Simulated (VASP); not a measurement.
# MnNbB3 (P4/mmm) in VASP: single point with PBE

Aim: the single point of MnNbB3 with PBE.

Everything below comes from runs of VASP 6.6.1. Logs are shortened: lines on timing, memory, paths and dates and some standing lists are left out, and cuts for length are marked.

### Step 1. The cell of the first run

It takes space group P4/mmm (No. 123, tetragonal). The conventional cell has a = 3.087 Å, b = 3.087 Å, c = 5.472 Å, α = 90.00°, β = 90.00°, γ = 90.00°. Mn (site symmetry 4/mmm) has 6 B at 1.95 to 2.18 Å within 2.6 Å. Within 3.1 Å of Nb (site symmetry 4/mmm) lie 10 B at 2.32 to 2.74 Å and 4 Nb at 3.09 Å. Within 2.1 Å of B (site symmetry 4mm) lie 1 B at 1.58 Å and 1 Mn at 1.95 Å. Within 3.1 Å of B (site symmetry 4/mmm) lie 4 Mn at 2.18 Å and 2 Nb at 2.74 Å and 12 B at 2.92 to 3.09 Å.

The cell was generated, and may not be a known phase.

### Step 2. Single point, PBE, collinear spin, ferromagnetic start

The input, INCAR:

```
SYSTEM = MnNbB3
  PREC = Accurate
  ENCUT = 500
  EDIFF = 1E-6
  ISMEAR = 0
  SIGMA = 0.2
  LREAL = .False.
  LASPH = .True.
  NELM = 200
  ALGO = Normal
  ISIF = 2
  LWAVE = .False.
  LCHARG = .False.
  ISPIN = 2
  MAGMOM = 4 0 0 0 0
  LORBIT = 11
  LMAXMIX = 4
  GGA = PE
  NBANDS = 30
  GGA_COMPAT = .False.
```

The input, KPOINTS:

```
regular mesh
0
Gamma
  5 5 3
  0 0 0
```

The input, POSCAR:

```
MnNbB3
1.0
    3.0874636996      0.0000000000      0.0000000000
    0.0000000000      3.0874636996      0.0000000000
    0.0000000000      0.0000000000      5.4716818233
Mn Nb B
1 1 3
Direct
    0.5000000000      0.5000000000      0.0000000000
    0.0000000000      0.0000000000      0.5000000000
    0.5000000000      0.5000000000      0.6443808269
    0.5000000000      0.5000000000      0.3556191731
    0.0000000000      0.0000000000      0.0000000000
```

Potentials or basis: VASP PAW PBE potentials, release 64 (Mn_pv, Nb_sv, B).

Launch:

```bash
cat potpaw_PBE.64/Mn_pv/POTCAR potpaw_PBE.64/Nb_sv/POTCAR potpaw_PBE.64/B/POTCAR > POTCAR
mpirun -np 1 vasp_std > vasp.out
```

OUTCAR:

```text
SYSTEM = MnNbB3
   PREC = Accurate
   ENCUT = 500
   EDIFF = 1E-6
   ISMEAR = 0
   LREAL = .False.
   LASPH = .True.
   NELM = 200
   ISIF = 2
   ISPIN = 2
   LORBIT = 11
   GGA = PE

 ion  position               nearest neighbor table
   1  0.500  0.500  0.000-   3 1.95   4 1.95   5 2.18   5 2.18   5 2.18   5 2.18
   2  0.000  0.000  0.500-   3 2.32   4 2.32   3 2.32   4 2.32   3 2.32   4 2.32   3 2.32   4 2.32

   3  0.500  0.500  0.644-   4 1.58   1 1.95   2 2.32   2 2.32   2 2.32   2 2.32
   4  0.500  0.500  0.356-   3 1.58   1 1.95   2 2.32   2 2.32   2 2.32   2 2.32
   5  0.000  0.000  0.000-   1 2.18   1 2.18   1 2.18   1 2.18

  LATTYP: Found a simple tetragonal cell.
 ALAT       =     3.0874636996
 C/A-ratio  =     1.7722254756

  Lattice vectors:

 A1 = (   3.0874636996,   0.0000000000,   0.0000000000)
 A2 = (   0.0000000000,   3.0874636996,   0.0000000000)
 A3 = (   0.0000000000,   0.0000000000,   5.4716818233)

Analysis of symmetry for initial positions (statically):
=====================================================================
 Subroutine PRICEL returns:
 Original cell was already a primitive cell.

 Routine SETGRP: Setting up the symmetry group for a
 simple tetragonal supercell.

 Subroutine GETGRP returns: Found 16 space group operations
 (whereof 16 operations were pure point group operations)
 out of a pool of 16 trial point group operations.

The static configuration has the point symmetry D_4h.

Analysis of symmetry for dynamics (positions and initial velocities):
=====================================================================
 Subroutine PRICEL returns:
 Original cell was already a primitive cell.

 Routine SETGRP: Setting up the symmetry group for a
 simple tetragonal supercell.

 Subroutine GETGRP returns: Found 16 space group operations
 (whereof 16 operations were pure point group operations)
 out of a pool of 16 trial point group operations.

The dynamic configuration has the point symmetry D_4h.

Analysis of structural, dynamic, and magnetic symmetry:
=====================================================================
 Subroutine PRICEL returns:
 Original cell was already a primitive cell.

 Routine SETGRP: Setting up the symmetry group for a
 simple tetragonal supercell.

 Subroutine GETGRP returns: Found 16 space group operations
 (whereof 16 operations were pure point group operations)
 out of a pool of 16 trial point group operations.

The overall configuration has the point symmetry D_4h.
[... 122 lines left out ...]
   LRPA    =     F    only Hartree local field effects (RPA)
 spin polarized calculation
 Gauss-broadening in eV      SIGMA  =   0.20
  energy-cutoff  :      500.00
  volume of cell :       52.16
 maximum number of plane-waves:      1332
 NGX is ok and might be reduce to    24

 number of electron      34.9999995 magnetization       0.0626061

 number of electron      34.9999995 magnetization      -0.0003636

 Free energy of the ion-electron system (eV)
  ---------------------------------------------------
  ext. energy  EPLUGINS =         0.00000000
  ---------------------------------------------------
  free energy    TOTEN  =       -37.59096091 eV

  energy without entropy =      -37.53170230  energy(sigma->0) =      -37.56133160

 E-fermi :   8.6713     XC(G=0): -12.3634

 val. band max:        8.6204755190   @ k =   0.4000   0.2000   0.3333
 cond. band min:       8.7496080140   @ k =   0.4000   0.4000   0.3333
 fundamental gap:      0.1291324951
 Fermi energy:         8.6712583923

 spin component 1

 k-point     1 :       0.0000    0.0000    0.0000
  band No.  band energies     occupation
      1     -46.4127      1.00000
      2     -39.3682      1.00000
      3     -39.3159      1.00000
      4     -39.3159      1.00000
      5     -22.6395      1.00000
      6     -22.2646      1.00000
[... 373 lines left out ...]
     28      18.1665      0.00000
     29      19.1626      0.00000
 Fermi energy:         8.6712583923

 spin component 2

 k-point     1 :       0.0000    0.0000    0.0000
  band No.  band energies     occupation
      1     -46.4127      1.00000
      2     -39.3686      1.00000
      3     -39.3165      1.00000
      4     -39.3165      1.00000
      5     -22.6395      1.00000
      6     -22.2645      1.00000
[... 373 lines left out ...]
     28      18.1665      0.00000
     29      19.1626      0.00000
 [bands above 29 left out]

------------------------ aborting loop because EDIFF is reached ----------------------------------------

  FORCE on cell =-STRESS in cart. coord.  units (eV):
  Direction    XX          YY          ZZ          XY          YZ          ZX
  --------------------------------------------------------------------------------------
  -------------------------------------------------------------------------------------
  Total       -0.0300403     -0.0300403      0.0543974      0.0000000     -0.0000000      0.0000000
  in kB       -0.9227636     -0.9227636      1.6709517      0.0000000     -0.0000000      0.0000000
  external PRESSURE =      -0.0581918 kB  Pullay stress =       0.0000000 kB

 VOLUME and BASIS-vectors are now :
 -----------------------------------------------------------------------------
  energy-cutoff  :      500.00
  volume of cell :       52.16
      direct lattice vectors                 reciprocal lattice vectors
     3.087463700  0.000000000  0.000000000     0.323890448  0.000000000  0.000000000
     0.000000000  3.087463700  0.000000000     0.000000000  0.323890448  0.000000000
     0.000000000  0.000000000  5.471681823     0.000000000  0.000000000  0.182759165

 POSITION                                       TOTAL-FORCE (eV/Angst)
 -----------------------------------------------------------------------------------
      1.54373      1.54373      0.00000         0.000000      0.000000      0.000000
      0.00000      0.00000      2.73584         0.000000      0.000000      0.000000
      1.54373      1.54373      3.52585        -0.000000     -0.000000      0.047235
      1.54373      1.54373      1.94583         0.000000     -0.000000     -0.047235
      0.00000      0.00000      0.00000         0.000000      0.000000      0.000000
 -----------------------------------------------------------------------------------
    total drift:                                0.000000     -0.000000     -0.000000

  FREE ENERGIE OF THE ION-ELECTRON SYSTEM (eV)
  ---------------------------------------------------
  free  energy   TOTEN  =       -37.5909609056 eV

  energy  without entropy=      -37.5317022982  energy(sigma->0) =      -37.56133160

 total charge

# of ion       s       p       d       tot
------------------------------------------
    1        0.347   6.380   5.232  11.959
    2        2.159   6.056   2.514  10.729
    3        0.769   1.252   0.000   2.021
    4        0.769   1.252   0.000   2.021
    5        0.726   0.912   0.000   1.638
--------------------------------------------------
tot          4.770  15.850   7.746  28.367

 magnetization (x)

# of ion       s       p       d       tot
------------------------------------------
    1        0.000   0.000  -0.001  -0.001
    2        0.000  -0.000  -0.000  -0.000
    3        0.000   0.000   0.000   0.000
    4        0.000   0.000   0.000   0.000
    5        0.000   0.000   0.000   0.000
--------------------------------------------------
tot          0.000   0.000  -0.001  -0.000
```

OSZICAR:

```text
N       E                     dE             d eps       ncg     rms          rms(c)
DAV:   1     0.352786862296E+03    0.35279E+03   -0.17908E+04  1440   0.124E+03
DAV:   2    -0.205565151170E+02   -0.37334E+03   -0.35451E+03  1474   0.424E+02
[... 14 lines left out ...]
DAV:  17    -0.375915668642E+02   -0.68253E-03   -0.17968E-02  1584   0.736E-01    0.732E-01
DAV:  18    -0.375912112650E+02    0.35560E-03   -0.16902E-02  1752   0.593E-01    0.274E-01
DAV:  19    -0.375909316747E+02    0.27959E-03   -0.10267E-02  1660   0.507E-01    0.208E-01
DAV:  20    -0.375909820970E+02   -0.50422E-04   -0.13902E-04  1746   0.663E-02    0.135E-01
DAV:  21    -0.375909656163E+02    0.16481E-04   -0.20903E-04  1684   0.693E-02    0.601E-02
DAV:  22    -0.375909610743E+02    0.45420E-05   -0.21166E-05  1732   0.254E-02    0.141E-02
DAV:  23    -0.375909609056E+02    0.16871E-06   -0.10770E-06  1126   0.571E-03
   1 F= -.37590961E+02 E0= -.37561332E+02  d E =-.592586E-01  mag=     0.0009
```

stdout:

```text
POSCAR found type information on POSCAR MnNbB
 POSCAR found :  3 types and       5 ions
 scaLAPACK will be used
 LDA part: xc-table for (Slater+PW92), standard interpolation
 POSCAR, INCAR and KPOINTS ok, starting setup
 FFT: planning ... GRIDC
 FFT: planning ... GRID_SOFT
 FFT: planning ... GRID
 WAVECAR not read
 entering main loop
```

Run time: 71 s. Hardware: 1 thread of Intel Xeon 8481C, shared host; peak memory 0.19 GiB.

What came out:

```
Free energy                                           : -37.5910 eV
Pressure                                              : 0.0 GPa
Largest force                                         : 0.047 eV/Å
Net moment                                            : 0.00 μB per cell
Valence electrons inside the program's atomic spheres : Mn 11.96; Nb 10.73; B 2.02, 1.64 (each value once)
```

Forces in eV/Å, atoms in the order of the input:
```
Mn   0.000  0.000  0.000
Nb   0.000  0.000  0.000
B    0.000  0.000  0.047
B    0.000  0.000 -0.047
B    0.000  0.000  0.000
```

Stress tensor (GPa, compression positive):
```
-0.09  0.00  0.00
 0.00 -0.09  0.00
 0.00  0.00  0.17
```

Levels at points of the mesh, in eV from the Fermi level:
Spin up:
```
           k point  band 15  band 16  band 17  band 18  band 19  band 20
(0.00, 0.00, 0.00)    -1.45    -0.36     0.12     0.12     0.97     0.97
```
Spin down:
```csv
k point,band 15,band 16,band 17,band 18,band 19,band 20
"(0.00, 0.00, 0.00)",-1.45,-0.36,0.12,0.12,0.97,0.97
```

Caveat: the k points lie up to 0.41 Å⁻¹ apart; the moments typed at the start vanished in this run.
